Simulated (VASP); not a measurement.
Set up this calculation in VASP 6.6.1, as the native input.

```
Task                   : single point
Functional             : PBE
Dispersion             : D3(BJ)
Potentials or basis    : VASP PAW PBE potentials, release 64 (Ge_d, Se)
Cutoff                 : 410 eV
k mesh                 : 12 × 12 × 1
Occupations            : gaussian, width 0.1 eV
Spin                   : no spin polarisation
Dipole correction      : yes
Further INCAR settings : ALGO = Normal; EDIFF = 1e-06; NBANDS = 20; NELMDL = -8
```

The structure of GeSe2 lies in POSCAR:

```
GeSe2
1.0
    3.5879207766      0.0000000000      0.0000000000
   -1.7939603883      3.1072305393      0.0000000000
    0.0000000000      0.0000000000     32.0000000000
Ge Se
1 2
Direct
    0.0000000000      0.0000000000      0.5000000000
    0.3333333333      0.6666666667      0.5474869106
    0.6666666667      0.3333333333      0.4525130894
```

The input as run:

INCAR

```
  PREC = Accurate
  ENCUT = 410
  EDIFF = 1E-6
  ISMEAR = 0
  SIGMA = 0.1
  LREAL = F
  LASPH = T
  NELM = 120
  ALGO = Normal
  ISIF = 2
  LWAVE = F
  LCHARG = F
  LDIPOL = T
  IDIPOL = 3
  DIPOL = 0.5 0.5 0.500
  GGA = PE
  IVDW = 12
  NBANDS = 20
  GGA_COMPAT = F
  NELMDL = -8
```

KPOINTS

```
regular mesh
0
Gamma
  12 12 1
```

Potentials or basis: VASP PAW PBE potentials, release 64 (Ge_d, Se).

Launch:

```console
$ cat potpaw_PBE.64/Ge_d/POTCAR potpaw_PBE.64/Se/POTCAR > POTCAR
$ mpirun -np 1 vasp_std > vasp.out
```

Results of the run:

The largest force is 0.020 eV/Å and the band gap on the k mesh is zero (bands 13 and 14 overlap by 0.06 eV). The dispersion energy per atom is -0.254 eV.

It took 2.7 min on 1 thread of Intel(R) Xeon(R) Processor (Emerald Rapids), with other jobs on the host, peak memory 0.39 GiB.
